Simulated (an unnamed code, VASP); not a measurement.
## Two plane-wave programs on CsCl

```
CELL_PARAMETERS angstrom
0.00000 3.53466 3.53466
3.53466 0.00000 3.53466
3.53466 3.53466 0.00000
ATOMIC_POSITIONS crystal
Cs 0.00000 0.00000 0.00000
Cl 0.50000 0.50000 0.50000
```

Alike in both runs: functional PBE; k mesh 6 × 6 × 6; occupations gaussian, width 0.02 eV; no spin polarisation.

The unnamed code relaxed the structure, and its values are those at the end. VASP's run is a single point on that final structure, the one shown.

```csv
,VASP,unnamed code
version,VASP 6.6.1,unnamed code
potentials or method,"VASP PAW PBE potentials, release 64 (Cs_sv, Cl), cutoff 500 eV","scalar-relativistic, plane waves, PAW"
valence electrons in the cell,16,16
```

The unnamed code gave:

| Item | Value |
| --- | --- |
| gap on the k mesh at the Fermi level (eV) | 4.85 |
| least direct gap on the mesh (eV) | 4.86 |
| pressure (GPa) | 0.0 |

Task: Estimate VASP's values.

Result: gap on the k mesh at the Fermi level (eV): 4.84; least direct gap on the mesh (eV): 4.85; pressure (GPa): 0.0.

Spin-orbit coupling is off throughout.

Run times:

- unnamed code: 6.5 s of wall time on 1 thread of an AMD EPYC 7R43 (Zen 3), started by `dft run input.yaml --threads 1 --pin off --max-ram 2560MiB --backend cpu --events-out ev --progress --plain --runs-dir out`.

Each time is that of a single run on a shared host, so it is rough. The unnamed code's time covers its whole relaxation, of 4 steps. The unnamed code was a development build. These times show the scale of the cost.
